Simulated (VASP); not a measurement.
A run of VASP 6.6.1 is set up as follows.

The input INCAR:

```
SYSTEM = LiCa4B3CN5
PREC = Accurate
ENCUT = 520
EDIFF = 1E-6
ISMEAR = 1
SIGMA = 0.15
LREAL = .FALSE.
LASPH = .TRUE.
NELM = 100
ALGO = Normal
ISIF = 2
LWAVE = .FALSE.
LCHARG = .FALSE.
GGA = PE
NBANDS = 54
```

The input KPOINTS:

```
regular mesh
0
G
  3 3 3
  0 0 0
```

POSCAR

```
LiCa4B3CN5
1.0
   -3.5399390000      3.5346140000      3.5272580000
    3.5407830000     -3.5502570000      3.5437460000
    3.5310650000      3.5413830000     -3.5429020000
B Li Ca N C
3 1 4 5 1
Direct
    1.0102469961      0.5066399808      0.4991716408
    0.4935939744     -0.0193785888      0.5033843720
    0.5097746637      0.5109135840      0.9913533398
    1.0195175703      0.0078553688      0.0108207728
    0.4918444577      0.4936332096      0.5039882588
    0.4927422131     -0.0042366255      0.9940897006
    0.9880368165      0.0027925189      0.4933164234
    0.9911751734      0.4969837859      0.9929839614
    0.0105915528      0.3247139458      0.3008409167
    0.3113811859      0.9911055593      0.3094071302
    0.9916452472      0.6916163240      0.6910409075
    0.7078301360      0.0171574558      0.6899974019
    0.7214216847      0.7091672026      0.0139616750
    0.3026858807      0.3101895847      0.0179732023
```

Potentials or basis: VASP PAW PBE potentials, release 64 (B, Li_sv, Ca_sv, N, C).

Command:

```console
$ cat potpaw_PBE.64/B/POTCAR potpaw_PBE.64/Li_sv/POTCAR potpaw_PBE.64/Ca_sv/POTCAR potpaw_PBE.64/N/POTCAR potpaw_PBE.64/C/POTCAR > POTCAR
$ mpirun -np 1 vasp_std > vasp.out
```

Question: Predict the band gap on the k mesh.

Answer: Zero (an odd number of electrons rules out a gap without spin polarisation).

Question: Predict the largest force.

Answer: 4.204 eV/Å.

Forces in eV/Å, atoms in the order of the input:
```
B    1.859 -0.563 -0.367
B    0.126 -2.801  1.077
B    0.666  0.804 -1.482
Li  -0.029 -0.246 -0.379
Ca  -0.179  0.345  0.473
Ca   0.166  0.209  0.128
Ca  -0.149  0.415  0.035
Ca   0.092  0.114  0.284
N    1.000  0.380 -0.689
N    0.163  1.059 -0.417
N   -2.744  0.253  0.427
N    0.014  1.416 -1.035
N    0.000 -1.024 -2.126
C   -0.986 -0.360  4.071
```

Caveat: the k points lie up to 0.42 Å⁻¹ apart, too coarse for converged energies and pressures of a metal.

Timing: the PBE single point behind this (14 atoms in its input) took 2.8 min of wall time on one MPI rank of Intel Xeon Platinum 8259CL (Skylake/Cascade Lake). The host was shared with other jobs.
